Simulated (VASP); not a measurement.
# B2C (I4/mmm) in VASP: single point with PBE

Aim: the single point of B2C with PBE.

Program: VASP 6.6.1. These are calculated values, not measurements. Logs are shortened: lines on timing, memory, paths and dates and some standing lists are left out, and cuts for length are marked.

## (1) The cell of the first run

Symmetry: I4/mmm, No. 139, tetragonal system. The conventional cell has a = 3.710 Å, b = 3.710 Å, c = 6.134 Å, α = 90.00°, β = 90.00°, γ = 90.00°. B (site symmetry -4m2) has 2 C at 1.53 Å and 4 B at 1.99 Å within 2.0 Å. B (site symmetry 4mm) has 5 B at 1.65 to 1.99 Å and 4 C at 2.03 Å within 2.2 Å. C (site symmetry mmm) has 6 B at 1.53 to 2.03 Å within 2.1 Å.

The cell was generated, and may not be a known phase.

## (2) Single point, PBE

The input, INCAR:

```
ALGO = Normal ; EDIFF = 1E-6
ENCUT = 600 ; GGA = PE
GGA_COMPAT = False ; ISIF = 2
ISMEAR = 0 ; LASPH = True
LCHARG = False ; LREAL = False
LWAVE = False ; NBANDS = 19
NELM = 120 ; PREC = Accurate
SIGMA = 0.2
```

The input, KPOINTS:

```
k-points
0
Gamma
  5 5 5
```

The input, POSCAR:

```
B2C
1.0
   -1.8549561062      1.8549561062      3.0669470406
    1.8549561062     -1.8549561062      3.0669470406
    1.8549561062      1.8549561062     -3.0669470406
B C
4 2
Direct
    0.7500000000      0.2500000000      0.5000000000
    0.2500000000      0.7500000000      0.5000000000
    0.8655265934      0.8655265934      0.0000000000
    0.1344734066      0.1344734066      0.0000000000
    0.5000000000      0.0000000000      0.5000000000
    0.0000000000      0.5000000000      0.5000000000
```

Potentials or basis: VASP PAW PBE potentials, release 64 (B, C).

Command:

```console
$ cat potpaw_PBE.64/B/POTCAR potpaw_PBE.64/C/POTCAR > POTCAR
$ mpirun -np 1 vasp_std > vasp.out
```

OUTCAR:

```text
EDIFF = 1E-6
   ENCUT = 600
   GGA = PE
   ISIF = 2
   ISMEAR = 0
   LASPH = True
   LREAL = False
   NELM = 120
   PREC = Accurate

 ion  position               nearest neighbor table
   1  0.750  0.250  0.500-   5 1.53   6 1.53   3 1.99   4 1.99   3 1.99   4 1.99
   2  0.250  0.750  0.500-   5 1.53   6 1.53   3 1.99   4 1.99   3 1.99   4 1.99
   3  0.866  0.866  0.000-   4 1.65   2 1.99   1 1.99   1 1.99   2 1.99   5 2.03   6 2.03   6 2.03
                             5 2.03
   4  0.134  0.134  0.000-   3 1.65   2 1.99   1 1.99   1 1.99   2 1.99   5 2.03   6 2.03   6 2.03
                             5 2.03
   5  0.500  0.000  0.500-   1 1.53   2 1.53   4 2.03   3 2.03   4 2.03   3 2.03
   6  0.000  0.500  0.500-   1 1.53   2 1.53   4 2.03   3 2.03   4 2.03   3 2.03

  LATTYP: Found a body centered tetragonal cell.
 ALAT       =     3.7099122124
 C/A-ratio  =     1.6533798457

  Lattice vectors:

 A1 = (  -1.8549561062,   1.8549561062,   3.0669470406)
 A2 = (   1.8549561062,  -1.8549561062,   3.0669470406)
 A3 = (   1.8549561062,   1.8549561062,  -3.0669470406)

Analysis of symmetry for initial positions (statically):
=====================================================================
 Subroutine PRICEL returns:
 Original cell was already a primitive cell.

 Routine SETGRP: Setting up the symmetry group for a
 body centered tetragonal supercell.

 Subroutine GETGRP returns: Found 16 space group operations
 (whereof 16 operations were pure point group operations)
 out of a pool of 16 trial point group operations.

The static configuration has the point symmetry D_4h.

Analysis of symmetry for dynamics (positions and initial velocities):
=====================================================================
 Subroutine PRICEL returns:
 Original cell was already a primitive cell.

 Routine SETGRP: Setting up the symmetry group for a
 body centered tetragonal supercell.

 Subroutine GETGRP returns: Found 16 space group operations
 (whereof 16 operations were pure point group operations)
 out of a pool of 16 trial point group operations.

The dynamic configuration has the point symmetry D_4h.

 Subroutine INISYM returns: Found 16 space group operations
 (whereof 16 operations are pure point group operations),
 and found     1 'primitive' translations

----------------------------------------------------------------------------------------

[... 95 lines left out ...]
   EDIFFG = 0.1E-04   stopping-criterion for IOM
   NSW    =      0    number of steps for IOM
   IBRION =     -1    ionic relax: 0-MD 1-quasi-New 2-CG
   NFREE  =      0    steps in history (QN), initial steepest desc. (CG)
   ISIF   =      2    stress and relaxation
   ISYM   =      2    0-nonsym 1-usesym 2-fastsym
   POTIM  = 0.5000    time-step for ionic-motion
   TEBEG  =    0.0;   TEEND  =   0.0 temperature during run
   PSTRESS=    0.0 pullay stress
   NELECT =      20.0000    total number of electrons
   NUPDOWN=      -1.0000    fix difference up-down
   EMIN   =  10.00;   EMAX   =-10.00  energy-range for DOS
   EFERMI =   0.00;   METHOD = LEGACY
   ISMEAR =     0;   SIGMA  =   0.20  broadening in eV -4-tet -1-fermi 0-gaus
   EFERMI_NEDOS =   21; number of points for ismear=-14 and -15
   IALGO  =     38    algorithm
   IMIX   =      4    mixing-type and parameters
     AMIX     =   0.40;   BMIX     =  1.00
     AMIX_MAG =   1.60;   BMIX_MAG =  1.00
  volume/ion in A,a.u.               =       7.04        47.48
  Fermi-wavevector in a.u.,A,eV,Ry     =   1.276263  2.411788 22.161826  1.628848
  Thomas-Fermi vector in A             =   2.408929
   LORBIT       =      0    0 simple, 1 ext, 2 COOP (PROOUT), +10 PAW based schemes
   GGA     = PE    functional components
   LHFCALC =     F    Hartree Fock is set to
   AEXX    =    0.0000 exact exchange contribution
   IVDW    =     0    specifies the selected vdW correction
   LEPSILON=     F    determine dielectric tensor
   LRPA    =     F    only Hartree local field effects (RPA)
 non-spin polarized calculation
 Gauss-broadening in eV      SIGMA  =   0.20
  energy-cutoff  :      600.00
  volume of cell :       42.21
 maximum number of plane-waves:      1432
   NGX = 17   NGY = 17   NGZ = 17

 number of electron      20.0000000 magnetization

 Free energy of the ion-electron system (eV)
  ---------------------------------------------------
  ext. energy  EPLUGINS =         0.00000000
  ---------------------------------------------------
  free energy    TOTEN  =       -36.59778107 eV

  energy without entropy =      -36.56074161  energy(sigma->0) =      -36.57926134

 E-fermi :   7.0188     XC(G=0): -12.0653

 val. band max:        6.9815118954   @ k =  -0.4000  -0.4000   0.4000
 cond. band min:       7.0428265385   @ k =  -0.4000   0.4000   0.4000
 fundamental gap:      0.0613146431
 Fermi energy:         7.0188227960

 k-point     1 :       0.0000    0.0000    0.0000
  band No.  band energies     occupation
      1     -10.6905      2.00000
      2      -3.7327      2.00000
      3      -1.0629      2.00000
      4      -0.4497      2.00000
      5       0.5692      2.00000
      6       0.5692      2.00000
[... 373 lines left out ...]
      6       1.0166      2.00000
[... 11 lines left out ...]
     18      17.0295      0.00000
     19      17.6168      0.00000

------------------------ aborting loop because EDIFF is reached ----------------------------------------

  FORCE on cell =-STRESS in cart. coord.  units (eV):
  Direction    XX          YY          ZZ          XY          YZ          ZX
  --------------------------------------------------------------------------------------
  -------------------------------------------------------------------------------------
  Total       -0.0324490     -0.0324490     -0.0136838      0.0000000      0.0000000      0.0000000
  in kB       -1.2316240     -1.2316240     -0.5193795      0.0000000      0.0000000      0.0000000
  external PRESSURE =      -0.9942092 kB  Pullay stress =       0.0000000 kB

 VOLUME and BASIS-vectors are now :
 -----------------------------------------------------------------------------
  energy-cutoff  :      600.00
  volume of cell :       42.21
      direct lattice vectors                 reciprocal lattice vectors
    -1.854956106  1.854956106  3.066947041     0.000000000  0.269548157  0.163028573
     1.854956106 -1.854956106  3.066947041     0.269548157  0.000000000  0.163028573
     1.854956106  1.854956106 -3.066947041     0.269548157  0.269548157  0.000000000

 POSITION                                       TOTAL-FORCE (eV/Angst)
 -----------------------------------------------------------------------------------
     -0.00000      1.85496      1.53347         0.000000      0.000000      0.000000
      1.85496     -0.00000      1.53347         0.000000      0.000000      0.000000
      0.00000      0.00000      5.30905        -0.000000     -0.000000     -0.018093
      0.00000      0.00000      0.82485         0.000000      0.000000      0.018093
      0.00000      1.85496      0.00000         0.000000      0.000000      0.000000
      1.85496      0.00000      0.00000         0.000000      0.000000      0.000000
 -----------------------------------------------------------------------------------
    total drift:                               -0.000000      0.000000      0.000000

  FREE ENERGIE OF THE ION-ELECTRON SYSTEM (eV)
  ---------------------------------------------------
  free  energy   TOTEN  =       -36.5977810678 eV

  energy  without entropy=      -36.5607416092  energy(sigma->0) =      -36.57926134
```

OSZICAR:

```text
N       E                     dE             d eps       ncg     rms          rms(c)
DAV:   1     0.433759022699E+02    0.43376E+02   -0.10387E+04   684   0.108E+03
DAV:   2    -0.345081836105E+02   -0.77884E+02   -0.74135E+02   908   0.204E+02
DAV:   3    -0.376026331331E+02   -0.30944E+01   -0.30455E+01   901   0.336E+01
DAV:   4    -0.376260399451E+02   -0.23407E-01   -0.23374E-01   928   0.308E+00
DAV:   5    -0.376261966602E+02   -0.15672E-03   -0.15669E-03   909   0.249E-01    0.699E+00
DAV:   6    -0.368263771039E+02    0.79982E+00   -0.91755E-01   809   0.513E+00    0.396E+00
DAV:   7    -0.366123324242E+02    0.21404E+00   -0.35708E-01   840   0.329E+00    0.156E+00
DAV:   8    -0.365974934681E+02    0.14839E-01   -0.48090E-02   885   0.129E+00    0.463E-01
DAV:   9    -0.365977541853E+02   -0.26072E-03   -0.46424E-03   827   0.402E-01    0.803E-02
DAV:  10    -0.365977721468E+02   -0.17961E-04   -0.12565E-04   861   0.686E-02    0.312E-02
DAV:  11    -0.365977801813E+02   -0.80345E-05   -0.36315E-05   840   0.355E-02    0.789E-03
DAV:  12    -0.365977810678E+02   -0.88659E-06   -0.24001E-06   781   0.101E-02
   1 F= -.36597781E+02 E0= -.36579261E+02  d E =-.370395E-01
```

stdout:

```text
POSCAR found type information on POSCAR B C
 POSCAR found :  2 types and       6 ions
 scaLAPACK will be used
 LDA part: xc-table for (Slater+PW92), standard interpolation
 POSCAR, INCAR and KPOINTS ok, starting setup
 FFT: planning ... GRIDC
 FFT: planning ... GRID_SOFT
 FFT: planning ... GRID
 WAVECAR not read
 entering main loop
```

Run time: 14 s. Hardware: 1 thread of Intel Xeon (Emerald Rapids), shared host; peak memory 0.17 GiB.

Results:

```
Free energy            : -36.5978 eV
Pressure               : -0.1 GPa
Largest force          : 0.018 eV/Å
Band gap on the k mesh : zero (bands 10 and 11 overlap by 2.97 eV)
```

Forces in eV/Å, atoms in the order of the input:
```
B    0.000  0.000  0.000
B    0.000  0.000  0.000
B    0.000  0.000 -0.018
B    0.000  0.000  0.018
C    0.000  0.000  0.000
C    0.000  0.000  0.000
```

Caveat: the k points lie up to 0.40 Å⁻¹ apart, too coarse for converged energies and pressures of a metal.

The gap in the log of VASP goes by the Fermi energy; the results here count the filled bands.